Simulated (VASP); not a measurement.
# Nb (I4_1/amd) in VASP: a series of runs

The runs below take Nb through single point, with PBE.

Everything below comes from runs of VASP 6.6.1. Logs are shortened: lines on timing, memory, paths and dates and some standing lists are left out, and cuts for length are marked.

## 1. The cell of the first run

The structure is tetragonal, space group I4_1/amd (No. 141). Conventional cell: a = 3.836 Å, b = 3.836 Å, c = 2.086 Å, α = 90.00°, β = 90.00°, γ = 90.00°. Within 2.6 Å of Nb (site symmetry -4m2) lie 10 Nb at 1.99 to 2.48 Å.

## 2. Single point, PBE

INCAR

```
PREC = Accurate
ENCUT = 520
EDIFF = 1E-6
ISMEAR = -1
SIGMA = 0.1
LREAL = False
LASPH = True
NELM = 60
ALGO = Normal
ISIF = 2
LWAVE = False
LCHARG = False
GGA = PE
NBANDS = 20
```

KPOINTS

```
regular mesh
0
Gamma
  15 15 15
```

POSCAR

```
Nb
1.0
   -1.9181845199      1.9181845199      1.0431298274
    1.9181845199     -1.9181845199      1.0431298274
    1.9181845199      1.9181845199     -1.0431298274
Nb
2
Direct
   -0.3750000000     -0.1250000000     -0.2500000000
    0.3750000000      0.1250000000      0.2500000000
```

Potentials or basis: VASP PAW PBE potentials, release 64 (Nb_sv).

The run is started by

```sh
> cat potpaw_PBE.64/Nb_sv/POTCAR > POTCAR
> mpirun -np 1 vasp_std > vasp.out
```

OUTCAR:

```text
PREC = Accurate
   ENCUT = 520
   EDIFF = 1E-6
   ISMEAR = -1
   LREAL = False
   LASPH = True
   NELM = 60
   ISIF = 2
   GGA = PE

 ion  position               nearest neighbor table
   1  0.625  0.875  0.750-   2 1.99   2 1.99   2 1.99   2 1.99   2 2.48   2 2.48   2 2.48   2 2.48

   2  0.375  0.125  0.250-   1 1.99   1 1.99   1 1.99   1 1.99   1 2.48   1 2.48   1 2.48   1 2.48

  LATTYP: Found a body centered tetragonal cell.
 ALAT       =     3.8363690398
 C/A-ratio  =     0.5438109924

  Lattice vectors:

 A1 = (  -1.9181845199,   1.9181845199,   1.0431298274)
 A2 = (   1.9181845199,  -1.9181845199,   1.0431298274)
 A3 = (   1.9181845199,   1.9181845199,  -1.0431298274)

Analysis of symmetry for initial positions (statically):
=====================================================================
 Subroutine PRICEL returns:
 Original cell was already a primitive cell.

 Routine SETGRP: Setting up the symmetry group for a
 body centered tetragonal supercell.

 Subroutine GETGRP returns: Found 16 space group operations
 (whereof  4 operations were pure point group operations)
 out of a pool of 16 trial point group operations.

The static configuration has the point symmetry C_2h.
 The point group associated with its full space group is D_4h.

Analysis of symmetry for dynamics (positions and initial velocities):
=====================================================================
 Subroutine PRICEL returns:
 Original cell was already a primitive cell.

 Routine SETGRP: Setting up the symmetry group for a
 body centered tetragonal supercell.

 Subroutine GETGRP returns: Found 16 space group operations
 (whereof  4 operations were pure point group operations)
 out of a pool of 16 trial point group operations.

The dynamic configuration has the point symmetry C_2h.
 The point group associated with its full space group is D_4h.

 Subroutine INISYM returns: Found 16 space group operations
 (whereof  4 operations are pure point group operations),
 and found     1 'primitive' translations

----------------------------------------------------------------------------------------

                                     Primitive cell

  volume of cell :      15.3525

  direct lattice vectors                    reciprocal lattice vectors
    -1.918184520  1.918184520  1.043129827     0.000000000  0.260663140  0.479326721
     1.918184520 -1.918184520  1.043129827     0.260663140  0.000000000  0.479326721
     1.918184520  1.918184520 -1.043129827     0.260663140  0.260663140  0.000000000

  length of vectors
     2.906369478  2.906369478  2.906369478     0.545618345  0.545618345  0.368633348

  position of ions in fractional coordinates (direct lattice)
     0.625000000  0.875000000  0.750000000
     0.375000000  0.125000000  0.250000000

  ion indices of the primitive-cell ions
   primitive index   ion index
                 1           1
                 2           2

----------------------------------------------------------------------------------------

 KPOINTS: regular mesh

Automatic generation of k-mesh.
 Grid dimensions read from file:
 generate k-points for:   15   15   15

 Generating k-lattice:

  Cartesian coordinates                     Fractional coordinates (reciprocal lattice)
     0.000000000  0.017377543  0.031955115     0.066666667  0.000000000 -0.000000000
     0.017377543  0.000000000  0.031955115     0.000000000  0.066666667 -0.000000000
     0.017377543  0.017377543  0.000000000     0.000000000  0.000000000  0.066666667

  Length of vectors
     0.036374556  0.036374556  0.024575557

  Shift w.r.t. Gamma in fractional coordinates (k-lattice)
     0.000000000  0.000000000  0.000000000

 Subroutine IBZKPT returns following result:
 ===========================================

 Found    288 irreducible k-points:

 Following reciprocal coordinates:
            Coordinates               Weight
  0.000000  0.000000  0.000000      1.000000
  0.066667 -0.000000  0.000000      8.000000
  0.133333 -0.000000  0.000000      8.000000
  0.200000 -0.000000  0.000000      8.000000
  0.266667 -0.000000  0.000000      8.000000
  0.333333 -0.000000  0.000000      8.000000
[... 16 lines left out ...]
  0.133333  0.133333  0.000000      8.000000
  0.200000  0.133333  0.000000     16.000000
 [... further k-points ...]
   k-points           NKPTS =    288   k-points in BZ     NKDIM =    288   number of bands    NBANDS=     20
   number of dos      NEDOS =    301   number of ions     NIONS =      2
   total plane-waves  NPLWV =  13824
   dimension x,y,z NGX =    24 NGY =   24 NGZ =   24
   dimension x,y,z NGXF=    48 NGYF=   48 NGZF=   48
   ions per type =               2
   NGX,Y,Z   is equivalent  to a cutoff of  13.73, 13.73, 13.73 a.u.
   NGXF,Y,Z  is equivalent  to a cutoff of  27.46, 27.46, 27.46 a.u.
 SYSTEM =  unknown system
   PREC   = accura    normal or accurate (medium, high low for compatibility)
   ISTART =      0    job   : 0-new  1-cont  2-samecut
   ICHARG =      2    charge: 1-file 2-atom 10-const
   ISPIN  =      1    spin polarized calculation?
   LNONCOLLINEAR =      F non collinear calculations
   LSORBIT =      F    spin-orbit coupling
   LASPH  =      T    aspherical Exc in radial PAW
   ENCUT  =  520.0 eV  38.22 Ry    6.18 a.u.   5.40  5.40  5.40*2*pi/ulx,y,z
   NELM   =     60;   NELMIN=  2; NELMDL= -5     # of ELM steps
   EDIFF  = 0.1E-05   stopping-criterion for ELM
   LREAL  =      F    real-space projection
   EDIFFG = 0.1E-04   stopping-criterion for IOM
   NSW    =      0    number of steps for IOM
   IBRION =     -1    ionic relax: 0-MD 1-quasi-New 2-CG
   NFREE  =      0    steps in history (QN), initial steepest desc. (CG)
   ISIF   =      2    stress and relaxation
   ISYM   =      2    0-nonsym 1-usesym 2-fastsym
   POTIM  = 0.5000    time-step for ionic-motion
   TEBEG  =    0.0;   TEEND  =   0.0 temperature during run
   PSTRESS=    0.0 pullay stress
   NELECT =      26.0000    total number of electrons
   NUPDOWN=      -1.0000    fix difference up-down
   EMIN   =  10.00;   EMAX   =-10.00  energy-range for DOS
   EFERMI =   0.00;   METHOD = LEGACY
   ISMEAR =    -1;   SIGMA  =   0.10  broadening in eV -4-tet -1-fermi 0-gaus
   EFERMI_NEDOS =   21; number of points for ismear=-14 and -15
   IALGO  =     38    algorithm
   IMIX   =      4    mixing-type and parameters
     AMIX     =   0.40;   BMIX     =  1.00
     AMIX_MAG =   1.60;   BMIX_MAG =  1.00
  volume/ion in A,a.u.               =       7.68        51.80
  Fermi-wavevector in a.u.,A,eV,Ry     =   1.951370  3.687554 51.808863  3.807844
  Thomas-Fermi vector in A             =   2.978679
   LORBIT       =      0    0 simple, 1 ext, 2 COOP (PROOUT), +10 PAW based schemes
   GGA     = PE    functional components
   LHFCALC =     F    Hartree Fock is set to
   AEXX    =    0.0000 exact exchange contribution
   IVDW    =     0    specifies the selected vdW correction
   LEPSILON=     F    determine dielectric tensor
   LRPA    =     F    only Hartree local field effects (RPA)
 non-spin polarized calculation
  energy-cutoff  :      520.00
  volume of cell :       15.35
 maximum number of plane-waves:       428
 NGX is ok and might be reduce to    24

 number of electron      25.9999999 magnetization

 Free energy of the ion-electron system (eV)
  ---------------------------------------------------
  ext. energy  EPLUGINS =         0.00000000
  ---------------------------------------------------
  free energy    TOTEN  =         7.47354015 eV

  energy without entropy =        7.50326775  energy(sigma->0) =        7.48840395

 E-fermi :  29.3512     XC(G=0): -17.5712

 val. band max:       29.3490025255   @ k =  -0.4000  -0.4000   0.1333
 cond. band min:      29.3556523939   @ k =   0.3333   0.3333   0.0667
 fundamental gap:      0.0066498683
 Fermi energy:        29.3511754968

 k-point     1 :       0.0000    0.0000    0.0000
  band No.  band energies     occupation
      1     -31.1662      2.00000
      2     -24.2375      2.00000
      3      -8.1634      2.00000
      4      -8.1634      2.00000
      5       1.3988      2.00000
      6       1.5570      2.00000
[... 12 lines left out ...]
     19      47.6866      0.00000
     20      48.7262      0.00000

 k-point     2 :       0.0667   -0.0000    0.0000
  band No.  band energies     occupation
      1     -31.0423      2.00000
      2     -24.2315      2.00000
      3      -8.1329      2.00000
      4      -7.9831      2.00000
      5       0.7466      2.00000
      6       0.9998      2.00000
[... 12 lines left out ...]
     19      45.9868      0.00000
     20      47.6473      0.00000

 k-point     3 :       0.1333   -0.0000    0.0000
  band No.  band energies     occupation
      1     -30.6778      2.00000
      2     -24.2138      2.00000
      3      -8.0418      2.00000
      4      -7.4733      2.00000
      5      -0.7597      2.00000
      6      -0.3761      2.00000
[... 12 lines left out ...]
     19      44.3274      0.00000
     20      47.2163      0.00000

 k-point     4 :       0.2000   -0.0000    0.0000
  band No.  band energies     occupation
      1     -30.0955      2.00000
      2     -24.1881      2.00000
      3      -7.8944      2.00000
      4      -6.7499      2.00000
      5      -2.7484      2.00000
      6      -2.0157      2.00000
[... 12 lines left out ...]
     19      44.4412      0.00000
     20      49.2780      0.00000

 k-point     5 :       0.2667   -0.0000    0.0000
  band No.  band energies     occupation
      1     -29.3404      2.00000
      2     -24.1700      2.00000
      3      -7.7031      2.00000
      4      -6.2099      2.00000
      5      -4.7394      2.00000
      6      -3.3761      2.00000
[... 12 lines left out ...]
     19      43.9447      0.00000
     20      49.9037      0.00000
[... 353 lines left out ...]
      6       0.9814      2.00000
[... 12 lines left out ...]
     19      44.1249      0.00000
     20      47.1987      0.00000

 k-point    22 :      -0.0667    0.0667    0.0000
  band No.  band energies     occupation
      1     -31.1089      2.00000
      2     -24.3443      2.00000
      3      -8.0972      2.00000
      4      -8.0737      2.00000
      5       1.0103      2.00000
      6       1.5331      2.00000
[... 12 lines left out ...]
     19      45.8249      0.00000
     20      48.4900      0.00000

 k-point    23 :       0.1333    0.1333    0.0000
  band No.  band energies     occupation
      1     -29.5411      2.00000
      2     -23.8711      2.00000
      3      -7.2133      2.00000
      4      -6.9718      2.00000
      5      -4.1778      2.00000
      6      -4.0047      2.00000
[... 12 lines left out ...]
     19      44.4205      0.00000
     20      50.6355      0.00000

 k-point    24 :       0.2000    0.1333    0.0000
  band No.  band energies     occupation
      1     -28.7560      2.00000
      2     -23.8334      2.00000
      3      -7.4718      2.00000
      4      -6.6591      2.00000
      5      -5.6007      2.00000
      6      -5.0108      2.00000
[... 12 lines left out ...]
     19      44.2132      0.00000
     20      47.6564      0.00000

 [... further k-points ...]

------------------------ aborting loop because EDIFF is reached ----------------------------------------

  FORCE on cell =-STRESS in cart. coord.  units (eV):
  Direction    XX          YY          ZZ          XY          YZ          ZX
  --------------------------------------------------------------------------------------
  -------------------------------------------------------------------------------------
  Total       78.7223294     78.7223294     78.9086600     -0.0000000      0.0000000      0.0000000
  in kB     8215.4129802   8215.4129802   8234.8583284     -0.0000000      0.0000000      0.0000000
  external PRESSURE =    8221.8947629 kB  Pullay stress =       0.0000000 kB

 VOLUME and BASIS-vectors are now :
 -----------------------------------------------------------------------------
  energy-cutoff  :      520.00
  volume of cell :       15.35
      direct lattice vectors                 reciprocal lattice vectors
    -1.918184520  1.918184520  1.043129827     0.000000000  0.260663140  0.479326721
     1.918184520 -1.918184520  1.043129827     0.260663140  0.000000000  0.479326721
     1.918184520  1.918184520 -1.043129827     0.260663140  0.260663140  0.000000000

 POSITION                                       TOTAL-FORCE (eV/Angst)
 -----------------------------------------------------------------------------------
      1.91818      0.95909      0.78235        -0.000000     -0.000000     -0.000000
      0.00000      0.95909      0.26078         0.000000      0.000000      0.000000
 -----------------------------------------------------------------------------------
    total drift:                               -0.000000      0.000000      0.000000

  FREE ENERGIE OF THE ION-ELECTRON SYSTEM (eV)
  ---------------------------------------------------
  free  energy   TOTEN  =         7.4735401500 eV

  energy  without entropy=        7.5032677452  energy(sigma->0) =        7.48840395
```

Wall time 55 s (1 thread of Intel Xeon Platinum 8488C (Sapphire Rapids), shared host); peak memory 0.19 GiB.

The run converged, but its numbers aren't listed here, since they failed a check.

Caveat: atoms lie so close that the PAW spheres overlap strongly, which falsifies energies and pressures; the cell stands under pressure.

## 3. Single point, PBE

This run uses another cell than the first one, of 9.60 Å³/atom.

INCAR is that of step 2.

KPOINTS

```
Automatic mesh
0
Gamma
  15 15 15
```

POSCAR

```
Nb
1.0
   -2.0582483198      2.0582483198      1.1324879805
    2.0582483198     -2.0582483198      1.1324879805
    2.0582483198      2.0582483198     -1.1324879805
Nb
2
Direct
   -0.3750000000     -0.1250000000     -0.2500000000
    0.3750000000      0.1250000000      0.2500000000
```

Potentials or basis: VASP PAW PBE potentials, release 64 (Nb_sv).

The run is started by

```sh
> cat potpaw_PBE.64/Nb_sv/POTCAR > POTCAR
> mpirun -np 1 vasp_std > vasp.out
```

It took 52 s on 1 thread of Intel Xeon Platinum 8488C (Sapphire Rapids), shared host; peak memory 0.21 GiB.

Results (log left out):

| Property | Result |
| --- | --- |
| Free energy | -6.3372 eV |
| Pressure | 389.9 GPa |
| Band gap on the k mesh | zero (bands 13 and 14 overlap by 3.63 eV) |

Stress tensor (GPa, compression positive):
```
389.87   0.00   0.00
  0.00 389.87   0.00
  0.00   0.00 389.98
```

Levels at points of the mesh, in eV from the Fermi level:
```tsv
k point	band 11	band 12	band 13	band 14	band 15	band 16
(0.00, 0.00, 0.00)	-5.75	-4.68	-4.00	2.42	2.42	2.95
```

Caveat: the cell stands under pressure.

## 4. Single point, PBE (9.60 Å³/atom)

This run uses another cell than the first one, of 9.60 Å³/atom.

INCAR

```
SYSTEM = Nb
PREC = Accurate
ENCUT = 520
EDIFF = 1E-7
ISMEAR = -1
SIGMA = 0.1
LREAL = .FALSE.
LASPH = .TRUE.
NELM = 100
ALGO = Normal
ISIF = 2
LWAVE = .FALSE.
LCHARG = .TRUE.
GGA = PE
LELF = .TRUE.
LVHAR = .TRUE.
NBANDS = 20
```

KPOINTS

```
Automatic mesh
0
G
  15 15 15
  0 0 0
```

POSCAR is that of step 3.

Potentials or basis: VASP PAW PBE potentials, release 64 (Nb_sv).

The run is started by

```sh
> cat potpaw_PBE.64/Nb_sv/POTCAR > POTCAR
> mpirun -np 1 vasp_std > vasp.out
```

OUTCAR:

```text
SYSTEM = Nb
   PREC = Accurate
   ENCUT = 520
   EDIFF = 1E-7
   ISMEAR = -1
   LREAL = .FALSE.
   LASPH = .TRUE.
   NELM = 100
   ISIF = 2
   GGA = PE

 ion  position               nearest neighbor table
   1  0.625  0.875  0.750-   2 2.13   2 2.13   2 2.13   2 2.13   2 2.67   2 2.67   2 2.67   2 2.67

   2  0.375  0.125  0.250-   1 2.13   1 2.13   1 2.13   1 2.13   1 2.67   1 2.67   1 2.67   1 2.67

  LATTYP: Found a body centered tetragonal cell.
 ALAT       =     4.1164966396
 C/A-ratio  =     0.5502193149

  Lattice vectors:

 A1 = (  -2.0582483198,   2.0582483198,   1.1324879805)
 A2 = (   2.0582483198,  -2.0582483198,   1.1324879805)
 A3 = (   2.0582483198,   2.0582483198,  -1.1324879805)

Analysis of symmetry for initial positions (statically):
=====================================================================
 Subroutine PRICEL returns:
 Original cell was already a primitive cell.

 Routine SETGRP: Setting up the symmetry group for a
 body centered tetragonal supercell.

 Subroutine GETGRP returns: Found 16 space group operations
[... 162 lines left out ...]
  free energy    TOTEN  =        -6.33719731 eV

  energy without entropy =       -6.30822917  energy(sigma->0) =       -6.32271324

 E-fermi :  23.4117     XC(G=0): -16.0826

 val. band max:       23.3993541625   @ k =   0.4000   0.0667   0.0667
 cond. band min:      23.4260329532   @ k =  -0.2000   0.4000   0.2000
 fundamental gap:      0.0266787906
 Fermi energy:        23.4117406694

 k-point     1 :       0.0000    0.0000    0.0000
  band No.  band energies     occupation
      1     -34.0119      2.00000
      2     -29.9981      2.00000
      3     -11.3239      2.00000
      4     -11.3239      2.00000
      5      -5.1826      2.00000
      6      -5.0895      2.00000
[... 541 lines left out ...]
     19      35.4048      0.00000
     20      40.1833      0.00000

 [... further k-points ...]

------------------------ aborting loop because EDIFF is reached ----------------------------------------

  FORCE on cell =-STRESS in cart. coord.  units (eV):
  Direction    XX          YY          ZZ          XY          YZ          ZX
  --------------------------------------------------------------------------------------
  -------------------------------------------------------------------------------------
  Total       46.6973265     46.6973265     46.7090558      0.0000000     -0.0000000      0.0000000
  in kB     3898.6429932   3898.6429932   3899.6222458      0.0000000     -0.0000000      0.0000000
  external PRESSURE =    3898.9694108 kB  Pullay stress =       0.0000000 kB

 VOLUME and BASIS-vectors are now :
 -----------------------------------------------------------------------------
  energy-cutoff  :      520.00
  volume of cell :       19.19
      direct lattice vectors                 reciprocal lattice vectors
    -2.058248320  2.058248320  1.132487981     0.000000000  0.242925013  0.441505790
     2.058248320 -2.058248320  1.132487981     0.242925013  0.000000000  0.441505790
     2.058248320  2.058248320 -1.132487981     0.242925013  0.242925013  0.000000000

 POSITION                                       TOTAL-FORCE (eV/Angst)
 -----------------------------------------------------------------------------------
      2.05825      1.02912      0.84937        -0.000000     -0.000000     -0.000000
      0.00000      1.02912      0.28312         0.000000      0.000000      0.000000
 -----------------------------------------------------------------------------------
    total drift:                               -0.000000      0.000000      0.000000

  FREE ENERGIE OF THE ION-ELECTRON SYSTEM (eV)
  ---------------------------------------------------
  free  energy   TOTEN  =        -6.3371973133 eV

  energy  without entropy=       -6.3082291731  energy(sigma->0) =       -6.32271324
```

OSZICAR:

```text
N       E                     dE             d eps       ncg     rms          rms(c)
DAV:   1     0.358582842471E+03    0.35858E+03   -0.15003E+04 11576   0.150E+03
DAV:   2     0.176988152915E+02   -0.34088E+03   -0.33214E+03 11872   0.600E+02
DAV:   3    -0.537399221296E+01   -0.23073E+02   -0.21739E+02 22024   0.123E+02
DAV:   4    -0.622742278959E+01   -0.85343E+00   -0.84242E+00 15984   0.205E+01
DAV:   5    -0.625348039433E+01   -0.26058E-01   -0.26041E-01 17564   0.349E+00    0.326E+01
DAV:   6    -0.620344101137E+01    0.50039E-01   -0.45281E-01 22204   0.618E+00    0.168E+01
DAV:   7    -0.631635227615E+01   -0.11291E+00   -0.40224E-01 22492   0.530E+00    0.190E+00
DAV:   8    -0.633718015954E+01   -0.20828E-01   -0.55146E-02 13912   0.242E+00    0.470E-01
DAV:   9    -0.633705325391E+01    0.12691E-03   -0.49265E-03 17960   0.679E-01    0.155E-01
DAV:  10    -0.633720031488E+01   -0.14706E-03   -0.65977E-04 14640   0.331E-01    0.638E-02
DAV:  11    -0.633719642498E+01    0.38899E-05   -0.54635E-05 14420   0.783E-02    0.113E-02
DAV:  12    -0.633719735212E+01   -0.92715E-06   -0.34326E-06 20020   0.197E-02    0.353E-03
DAV:  13    -0.633719731325E+01    0.38873E-07   -0.24260E-07 13404   0.362E-03
   1 F= -.63371973E+01 E0= -.63227132E+01  d E =-.289681E-01
```

stdout:

```text
POSCAR found type information on POSCAR Nb
 POSCAR found :  1 types and       2 ions
 scaLAPACK will be used
 LDA part: xc-table for (Slater+PW92), standard interpolation
 POSCAR, INCAR and KPOINTS ok, starting setup
 FFT: planning ... GRIDC
 FFT: planning ... GRID_SOFT
 FFT: planning ... GRID
 WAVECAR not read
 entering main loop
```

Wall time 58 s (1 thread of Intel Xeon Platinum 8488C (Sapphire Rapids), shared host); peak memory 0.21 GiB.

What came out:

| Property | Result |
| --- | --- |
| Free energy | -6.3372 eV |
| Pressure | 389.9 GPa |
| Band gap on the k mesh | zero (bands 13 and 14 overlap by 3.63 eV) |

Caveat: the cell stands under pressure.

(Part 1 of 2 ends here.)

The gap in the log of VASP goes by the Fermi energy; the results here count the filled bands.